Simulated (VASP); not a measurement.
**Al2SiF2: relaxation of cell and atoms with PBE**

The system is Al2SiF2.

```xyz
5
Lattice="3.1690 0.0000 0.0000 0.0000 3.1690 0.0000 0.0000 0.0000 6.8426" Properties=species:S:1:pos:R:3 pbc="T T T"
Al    1.5845    1.5845    0.0000
Al    0.0000    0.0000    3.4213
Si    1.5845    1.5845    3.4213
F     0.0000    0.0000    1.8132
F     0.0000    0.0000    5.0293
```

The cell was generated, and may not be a known phase.

- Program: VASP 6.6.1
- Task: relaxation of cell and atoms
- Functional: PBE
- Potentials or basis: VASP PAW PBE potentials, release 64 (Al, Si, F)
- Cutoff: 600 eV
- k mesh: 4 × 4 × 2
- Occupations: gaussian, width 0.15 eV
- Spin: no spin polarisation
- Dipole correction: no
- Further INCAR settings: ALGO = Normal; EDIFF = 1e-07; IBRION = 2; EDIFFG = -0.08; NSW = 36; ISIF = 3

```yaml
Relaxed_volume: 16.20 Å³/atom
Relaxed_cell: a = 3.750 Å, b = 3.750 Å, c = 5.763 Å, α = 90.00°, β = 90.00°, γ = 90.00°
Space_group_after_relaxing_to_0.1_Å: P4/mmm (No. 123)
Energy_gained_by_relaxing: 774.6 meV/atom
Ionic_steps: 16
Pressure_after_relaxing: 0.3 GPa
Largest_force_after_relaxing: 0.021 eV/Å
Band_gap_on_the_k_mesh: zero (bands 12 and 13 overlap by 1.97 eV)
```

Forces in eV/Å, atoms in the order of the input:
```
Al   0.000  0.000  0.000
Al   0.000  0.000  0.000
Si   0.000  0.000  0.000
F    0.000  0.000 -0.021
F    0.000  0.000  0.021
```

Stress tensor (GPa, compression positive):
```
0.24 0.00 0.00
0.00 0.24 0.00
0.00 0.00 0.47
```

The path:
| step | energy change (eV) | largest force (eV/Å) | pressure (GPa) | volume (Å³) |
| --- | --- | --- | --- | --- |
| 1 | 0.0000 | 4.8293 | 37.15 | 68.72 |
| 2 | -1.6959 | 0.9179 | -7.24 | 105.53 |
| 3 | -2.2422 | 0.4460 | 1.46 | 88.43 |
| 4 | -2.6105 | 0.1234 | -1.08 | 91.89 |
| 5 | -2.9075 | 1.6803 | -2.21 | 97.40 |
| 6 | -3.2057 | 1.7794 | -3.61 | 96.62 |
| 7 | -3.3307 | 1.8373 | -3.77 | 94.47 |
| 8 | -3.3484 | 1.9608 | -3.94 | 95.34 |
| 9 | -3.6469 | 0.2416 | -5.27 | 91.39 |
| 10 | -3.6832 | 0.7228 | -5.39 | 89.30 |
| 11 | -3.8153 | 0.4045 | -1.01 | 83.30 |
| 12 | -3.8229 | 0.3145 | 0.39 | 81.69 |
| 13 | -3.8630 | 0.2361 | 0.02 | 81.40 |
| 14 | -3.8717 | 0.1917 | -0.16 | 81.16 |
| 15 | -3.8717 | 0.1935 | -0.15 | 81.17 |
| 16 | -3.8730 | 0.0205 | 0.32 | 81.02 |

Final structure:
```cif
data_structure
_symmetry_space_group_name_H-M 'P 1'
_symmetry_Int_Tables_number 1
_cell_length_a 3.7496
_cell_length_b 3.7496
_cell_length_c 5.7629
_cell_angle_alpha 90.000
_cell_angle_beta 90.000
_cell_angle_gamma 90.000
_cell_volume 81.02
loop_
_atom_site_label
_atom_site_type_symbol
_atom_site_fract_x
_atom_site_fract_y
_atom_site_fract_z
_atom_site_occupancy
Al1 Al 0.50000 0.50000 0.00000 1
Al2 Al 0.00000 0.00000 0.50000 1
Si1 Si 0.50000 0.50000 0.50000 1
F1 F 0.00000 0.00000 0.19834 1
F2 F 0.00000 0.00000 0.80166 1
```

Levels at points of the mesh, in eV from the Fermi level:
| k point | band 8 | band 9 | band 10 | band 11 | band 12 | band 13 | band 14 | band 15 | band 16 |
| --- | --- | --- | --- | --- | --- | --- | --- | --- | --- |
| (0.00, 0.00, 0.00) | -5.20 | -5.20 | -2.73 | -2.17 | 0.45 | 0.45 | 3.11 | 3.38 | 5.43 |
| (0.50, 0.00, 0.00) | -5.17 | -5.14 | -3.83 | -1.84 | -0.73 | 1.11 | 1.84 | 4.20 | 4.31 |
| (0.50, 0.50, 0.00) | -5.56 | -5.45 | -2.32 | -2.32 | -1.24 | -1.05 | 0.47 | 2.48 | 2.48 |
| (0.00, 0.00, 0.50) | -5.40 | -5.33 | -4.83 | 0.50 | 0.50 | 1.79 | 2.11 | 3.37 | 5.18 |
| (0.50, 0.00, 0.50) | -5.26 | -4.56 | -3.01 | -2.37 | 0.62 | 1.23 | 2.18 | 2.67 | 4.27 |
| (0.50, 0.50, 0.50) | -6.20 | -6.20 | -3.35 | -2.15 | -2.15 | 0.96 | 2.34 | 2.34 | 3.50 |

Wall time 4.1 min on 1 thread of Intel(R) Xeon(R) Processor (Emerald Rapids) (shared host), peak memory 0.21 GiB.

Caveat: the k points lie up to 0.55 Å⁻¹ apart in the final cell, too coarse for converged energies and pressures of a metal; the volume moved by over 15 % at a fixed basis, so the end points are rough.
